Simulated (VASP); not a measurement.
# Cs (Fm-3m) in VASP: single point with LDA

Aim: the single point of Cs with LDA.

All numbers are computed with VASP 6.6.1; they aren't measurements. Logs are shortened: lines on timing, memory, paths and dates and some standing lists are left out, and cuts for length are marked.

## 1. The cell of the first run

Symmetry: Fm-3m, No. 225, cubic system. The conventional cell has a = 7.211 Å, b = 7.211 Å, c = 7.211 Å, α = 90.00°, β = 90.00°, γ = 90.00°.

This isn't the form of Cs at room conditions, which is bcc.

## 2. Single point, LDA (93.75 Å³/atom)

File INCAR:

```
SYSTEM = Cs
PREC = Accurate ; ENCUT = 500
EDIFF = 1E-6 ; ISMEAR = -1
SIGMA = 0.1 ; LREAL = .False.
LASPH = .True. ; NELM = 120
ALGO = Normal ; ISIF = 2
LWAVE = .False. ; LCHARG = .False.
NBANDS = 10 ; GGA_COMPAT = .False.
```

File KPOINTS:

```
Automatic mesh
0
Gamma
  9 9 9
  0 0 0
```

File POSCAR:

```
Cs
1.0
    0.0000000000      3.6056363098      3.6056363098
    3.6056363098      0.0000000000      3.6056363098
    3.6056363098      3.6056363098      0.0000000000
Cs
1
Direct
    0.0000000000      0.0000000000      0.0000000000
```

Potentials or basis: VASP PAW LDA potentials, release 64 (Cs_sv).

Launch:

```console
$ cat potpaw_LDA.64/Cs_sv/POTCAR > POTCAR
$ mpirun -np 1 vasp_std > vasp.out
```

OUTCAR:

```text
SYSTEM = Cs
   PREC = Accurate
   ENCUT = 500
   EDIFF = 1E-6
   ISMEAR = -1
   LREAL = .False.
   LASPH = .True.
   NELM = 120
   ISIF = 2

 ion  position               nearest neighbor table
   1  0.000  0.000  0.000-

  LATTYP: Found a face centered cubic cell.
 ALAT       =     7.2112726196

  Lattice vectors:

 A1 = (   0.0000000000,   3.6056363098,   3.6056363098)
 A2 = (   3.6056363098,   0.0000000000,   3.6056363098)
 A3 = (   3.6056363098,   3.6056363098,   0.0000000000)

Analysis of symmetry for initial positions (statically):
=====================================================================
 Subroutine PRICEL returns:
 Original cell was already a primitive cell.

 Routine SETGRP: Setting up the symmetry group for a
 face centered cubic supercell.

 Subroutine GETGRP returns: Found 48 space group operations
 (whereof 48 operations were pure point group operations)
 out of a pool of 48 trial point group operations.

The static configuration has the point symmetry O_h .

Analysis of symmetry for dynamics (positions and initial velocities):
=====================================================================
 Subroutine PRICEL returns:
 Original cell was already a primitive cell.

 Routine SETGRP: Setting up the symmetry group for a
 face centered cubic supercell.

 Subroutine GETGRP returns: Found 48 space group operations
 (whereof 48 operations were pure point group operations)
 out of a pool of 48 trial point group operations.

The dynamic configuration has the point symmetry O_h .

 Subroutine INISYM returns: Found 48 space group operations
 (whereof 48 operations are pure point group operations),
 and found     1 'primitive' translations

----------------------------------------------------------------------------------------

                                     Primitive cell

  volume of cell :      93.7510

  direct lattice vectors                    reciprocal lattice vectors
     0.000000000  3.605636310  3.605636310    -0.138671779  0.138671779  0.138671779
     3.605636310  0.000000000  3.605636310     0.138671779 -0.138671779  0.138671779
     3.605636310  3.605636310  0.000000000     0.138671779  0.138671779 -0.138671779

  length of vectors
     5.099139770  5.099139770  5.099139770     0.240186566  0.240186566  0.240186566

  position of ions in fractional coordinates (direct lattice)
     0.000000000  0.000000000  0.000000000

  ion indices of the primitive-cell ions
   primitive index   ion index
                 1           1

----------------------------------------------------------------------------------------

 KPOINTS: Automatic mesh

Automatic generation of k-mesh.
 Grid dimensions read from file:
 generate k-points for:    9    9    9

 Generating k-lattice:

  Cartesian coordinates                     Fractional coordinates (reciprocal lattice)
    -0.015407975  0.015407975  0.015407975     0.111111111  0.000000000  0.000000000
     0.015407975 -0.015407975  0.015407975     0.000000000  0.111111111  0.000000000
     0.015407975  0.015407975 -0.015407975     0.000000000  0.000000000  0.111111111

  Length of vectors
     0.026687396  0.026687396  0.026687396

  Shift w.r.t. Gamma in fractional coordinates (k-lattice)
     0.000000000  0.000000000  0.000000000

 Subroutine IBZKPT returns following result:
 ===========================================

 Found     35 irreducible k-points:

 Following reciprocal coordinates:
            Coordinates               Weight
  0.000000  0.000000  0.000000      1.000000
  0.111111  0.000000  0.000000      8.000000
  0.222222  0.000000  0.000000      8.000000
  0.333333  0.000000  0.000000      8.000000
  0.444444  0.000000  0.000000      8.000000
  0.111111  0.111111  0.000000      6.000000
[... 16 lines left out ...]
 -0.333333  0.333333  0.000000     12.000000
  0.444444  0.444444  0.000000      6.000000
 [... further k-points ...]
   k-points           NKPTS =     35   k-points in BZ     NKDIM =     35   number of bands    NBANDS=     10
   number of dos      NEDOS =    301   number of ions     NIONS =      1
   total plane-waves  NPLWV =  64000
   dimension x,y,z NGX =    40 NGY =   40 NGZ =   40
   dimension x,y,z NGXF=    80 NGYF=   80 NGZF=   80
   ions per type =               1
   NGX,Y,Z   is equivalent  to a cutoff of  13.04, 13.04, 13.04 a.u.
   NGXF,Y,Z  is equivalent  to a cutoff of  26.08, 26.08, 26.08 a.u.
 SYSTEM =  Cs
   PREC   = accura    normal or accurate (medium, high low for compatibility)
   ISTART =      0    job   : 0-new  1-cont  2-samecut
   ICHARG =      2    charge: 1-file 2-atom 10-const
   ISPIN  =      1    spin polarized calculation?
   LNONCOLLINEAR =      F non collinear calculations
   LSORBIT =      F    spin-orbit coupling
   LASPH  =      T    aspherical Exc in radial PAW
   ENCUT  =  500.0 eV  36.75 Ry    6.06 a.u.   9.30  9.30  9.30*2*pi/ulx,y,z
   NELM   =    120;   NELMIN=  2; NELMDL= -5     # of ELM steps
   EDIFF  = 0.1E-05   stopping-criterion for ELM
   LREAL  =      F    real-space projection
   EDIFFG = 0.1E-04   stopping-criterion for IOM
   NSW    =      0    number of steps for IOM
   IBRION =     -1    ionic relax: 0-MD 1-quasi-New 2-CG
   NFREE  =      0    steps in history (QN), initial steepest desc. (CG)
   ISIF   =      2    stress and relaxation
   ISYM   =      2    0-nonsym 1-usesym 2-fastsym
   POTIM  = 0.5000    time-step for ionic-motion
   TEBEG  =    0.0;   TEEND  =   0.0 temperature during run
   PSTRESS=    0.0 pullay stress
   NELECT =       9.0000    total number of electrons
   NUPDOWN=      -1.0000    fix difference up-down
   EMIN   =  10.00;   EMAX   =-10.00  energy-range for DOS
   EFERMI =   0.00;   METHOD = LEGACY
   ISMEAR =    -1;   SIGMA  =   0.10  broadening in eV -4-tet -1-fermi 0-gaus
   EFERMI_NEDOS =   21; number of points for ismear=-14 and -15
   IALGO  =     38    algorithm
   IMIX   =      4    mixing-type and parameters
     AMIX     =   0.40;   BMIX     =  1.00
     AMIX_MAG =   1.60;   BMIX_MAG =  1.00
  volume/ion in A,a.u.               =      93.75       632.66
  Fermi-wavevector in a.u.,A,eV,Ry     =   0.749601  1.416541  7.645145  0.561902
  Thomas-Fermi vector in A             =   1.846159
   LORBIT       =      0    0 simple, 1 ext, 2 COOP (PROOUT), +10 PAW based schemes
   GGA     = CA    functional components
   LHFCALC =     F    Hartree Fock is set to
   AEXX    =    0.0000 exact exchange contribution
   IVDW    =     0    specifies the selected vdW correction
   LEPSILON=     F    determine dielectric tensor
   LRPA    =     F    only Hartree local field effects (RPA)
 non-spin polarized calculation
  energy-cutoff  :      500.00
  volume of cell :       93.75
 maximum number of plane-waves:      2421
 NGX is ok and might be reduce to    40

 number of electron       9.0000001 magnetization

 Free energy of the ion-electron system (eV)
  ---------------------------------------------------
  ext. energy  EPLUGINS =         0.00000000
  ---------------------------------------------------
  free energy    TOTEN  =        -1.01472404 eV

  energy without entropy =       -0.97550747  energy(sigma->0) =       -0.99511575

 E-fermi :   0.8394     XC(G=0):  -6.0933

 val. band max:        0.7659802254   @ k =   0.4444   0.2222   0.0000
 cond. band min:       0.8472277103   @ k =  -0.4444   0.1111   0.0000
 fundamental gap:      0.0812474848
 Fermi energy:         0.8394132112

 k-point     1 :       0.0000    0.0000    0.0000
  band No.  band energies     occupation
      1     -22.8705      2.00000
      2      -9.5604      2.00000
      3      -9.5604      2.00000
      4      -9.5604      2.00000
      5      -1.0519      2.00000
      6       3.3420      0.00000
      7       3.3420      0.00000
      8       3.3420      0.00000
      9       4.6425      0.00000
     10       4.6425      0.00000

 k-point     2 :       0.1111    0.0000    0.0000
  band No.  band energies     occupation
      1     -22.8686      2.00000
      2      -9.5946      2.00000
      3      -9.5647      2.00000
      4      -9.5647      2.00000
      5      -0.8910      2.00000
      6       3.0848      0.00000
      7       3.4143      0.00000
      8       3.4143      0.00000
      9       4.5129      0.00000
     10       4.5129      0.00000

 k-point     3 :       0.2222    0.0000    0.0000
  band No.  band energies     occupation
      1     -22.8638      2.00000
      2      -9.6787      2.00000
      3      -9.5755      2.00000
      4      -9.5755      2.00000
      5      -0.4497      1.99999
      6       2.6119      0.00000
      7       3.4748      0.00000
      8       3.4748      0.00000
      9       4.4743      0.00000
     10       4.4743      0.00000

 k-point     4 :       0.3333    0.0000    0.0000
  band No.  band energies     occupation
      1     -22.8583      2.00000
      2      -9.7706      2.00000
      3      -9.5877      2.00000
      4      -9.5877      2.00000
      5       0.1415      1.99814
      6       2.2060      0.00000
      7       3.3324      0.00000
      8       3.3324      0.00000
      9       4.9090      0.00000
     10       4.9090      0.00000

 k-point     5 :       0.4444    0.0000    0.0000
  band No.  band energies     occupation
      1     -22.8547      2.00000
      2      -9.8286      2.00000
      3      -9.5956      2.00000
      4      -9.5956      2.00000
      5       0.6238      1.79256
      6       1.9569      0.00003
      7       3.2005      0.00000
      8       3.2005      0.00000
      9       5.5107      0.00000
     10       5.5108      0.00000

 k-point     6 :       0.1111    0.1111    0.0000
  band No.  band energies     occupation
      1     -22.8679      2.00000
      2      -9.5938      2.00000
      3      -9.5721      2.00000
      4      -9.5721      2.00000
      5      -0.8376      2.00000
      6       3.0120      0.00000
      7       3.4533      0.00000
      8       3.4533      0.00000
      9       4.1689      0.00000
     10       4.7336      0.00000

 k-point     7 :       0.2222    0.1111    0.0000
  band No.  band energies     occupation
      1     -22.8641      2.00000
      2      -9.6562      2.00000
      3      -9.5853      2.00000
      4      -9.5809      2.00000
      5      -0.4888      2.00000
      6       2.6566      0.00000
      7       3.4443      0.00000
      8       3.5633      0.00000
      9       3.9779      0.00000
     10       4.7984      0.00000

 k-point     8 :       0.3333    0.1111    0.0000
  band No.  band energies     occupation
      1     -22.8588      2.00000
      2      -9.7415      2.00000
      3      -9.5980      2.00000
      4      -9.5951      2.00000
      5       0.0658      1.99913
      6       2.2789      0.00000
      7       3.1357      0.00000
      8       3.5120      0.00000
      9       4.4186      0.00000
     10       5.1190      0.00000

 k-point     9 :       0.4444    0.1111    0.0000
  band No.  band energies     occupation
      1     -22.8546      2.00000
      2      -9.8069      2.00000
      3      -9.6108      2.00000
      4      -9.6043      2.00000
      5       0.6346      1.77151
      6       1.9716      0.00002
      7       2.9721      0.00000
      8       3.3676      0.00000
      9       5.0615      0.00000
     10       5.6077      0.00000
[... 118 lines left out ...]
 k-point    19 :      -0.2222    0.2222    0.0000
  band No.  band energies     occupation
      1     -22.8563      2.00000
      2      -9.7471      2.00000
      3      -9.6537      2.00000
      4      -9.5887      2.00000
      5       0.4075      1.97372
      6       2.2902      0.00000
      7       2.6416      0.00000
      8       3.7054      0.00000
      9       4.1933      0.00000
     10       5.6945      0.00000

 k-point    20 :       0.3333    0.3333    0.0000
  band No.  band energies     occupation
      1     -22.8542      2.00000
      2      -9.7593      2.00000
      3      -9.6346      2.00000
      4      -9.6346      2.00000
      5       0.4799      1.94656
      6       1.9905      0.00002
      7       2.6672      0.00000
      8       4.3763      0.00000
      9       4.3763      0.00000
     10       5.3339      0.00000

 k-point    21 :       0.4444    0.3333    0.0000
  band No.  band energies     occupation
      1     -22.8512      2.00000
      2      -9.7882      2.00000
      3      -9.6580      2.00000
      4      -9.6438      2.00000
      5       0.8508      0.94323
      6       1.8711      0.00007
      7       2.5158      0.00000
      8       4.4564      0.00000
      9       4.7948      0.00000
     10       5.7018      0.00000

 k-point    22 :      -0.4444    0.3333    0.0000
  band No.  band energies     occupation
      1     -22.8496      2.00000
      2      -9.7851      2.00000
      3      -9.6995      2.00000
      4      -9.6400      2.00000
      5       1.2621      0.02877
      6       1.7943      0.00014
      7       2.4393      0.00000
      8       4.2291      0.00000
      9       4.5783      0.00000
     10       5.6155      0.00000

 k-point    23 :      -0.3333    0.3333    0.0000
  band No.  band energies     occupation
      1     -22.8501      2.00000
      2      -9.7464      2.00000
      3      -9.7440      2.00000
      4      -9.6249      2.00000
      5       1.5453      0.00172
      6       1.6901      0.00040
      7       2.3047      0.00000
      8       3.9438      0.00000
      9       4.5635      0.00000
     10       5.0845      0.00000

 k-point    24 :       0.4444    0.4444    0.0000
  band No.  band energies     occupation
      1     -22.8495      2.00000
      2      -9.8113      2.00000
      3      -9.6560      2.00000
      4      -9.6560      2.00000
      5       0.9092      0.66436
      6       1.7515      0.00022
      7       2.6468      0.00000
      8       5.1833      0.00000
      9       5.1833      0.00000
     10       5.6105      0.00000

 [... further k-points ...]
[... 5 lines left out ...]
  --------------------------------------------------------------------------------------
  -------------------------------------------------------------------------------------
  Total        0.0268617      0.0268617      0.0268617     -0.0000000     -0.0000000      0.0000000
  in kB        0.4590581      0.4590581      0.4590581     -0.0000000     -0.0000000      0.0000000
  external PRESSURE =       0.4590581 kB  Pullay stress =       0.0000000 kB

 VOLUME and BASIS-vectors are now :
 -----------------------------------------------------------------------------
  energy-cutoff  :      500.00
  volume of cell :       93.75
      direct lattice vectors                 reciprocal lattice vectors
     0.000000000  3.605636310  3.605636310    -0.138671779  0.138671779  0.138671779
     3.605636310  0.000000000  3.605636310     0.138671779 -0.138671779  0.138671779
     3.605636310  3.605636310  0.000000000     0.138671779  0.138671779 -0.138671779

 POSITION                                       TOTAL-FORCE (eV/Angst)
 -----------------------------------------------------------------------------------
      0.00000      0.00000      0.00000         0.000000      0.000000      0.000000
 -----------------------------------------------------------------------------------
    total drift:                               -0.000000     -0.000000     -0.000000

  FREE ENERGIE OF THE ION-ELECTRON SYSTEM (eV)
  ---------------------------------------------------
  free  energy   TOTEN  =        -1.0147240356 eV

  energy  without entropy=       -0.9755074669  energy(sigma->0) =       -0.99511575
```

Wall time 13 s (1 thread of Intel Xeon 8481C, shared host); peak memory 0.2 GiB.

Results:

```
Free energy            : -1.0147 eV
Pressure               : 0.0 GPa
Band gap on the k mesh : zero (an odd number of electrons rules out a gap without spin polarisation)
```

Levels at points of the mesh, in eV from the Fermi level:
```
           k point  band 1  band 2  band 3  band 4  band 5  band 6  band 7  band 8  band 9  band 10
(0.00, 0.00, 0.00)  -23.71  -10.40  -10.40  -10.40   -1.89    2.50    2.50    2.50    3.80     3.80
```

Caveat: spin-orbit coupling is left out, which moves the levels of the heavy elements.

The gap in the log of VASP goes by the Fermi energy; the results here count the filled bands.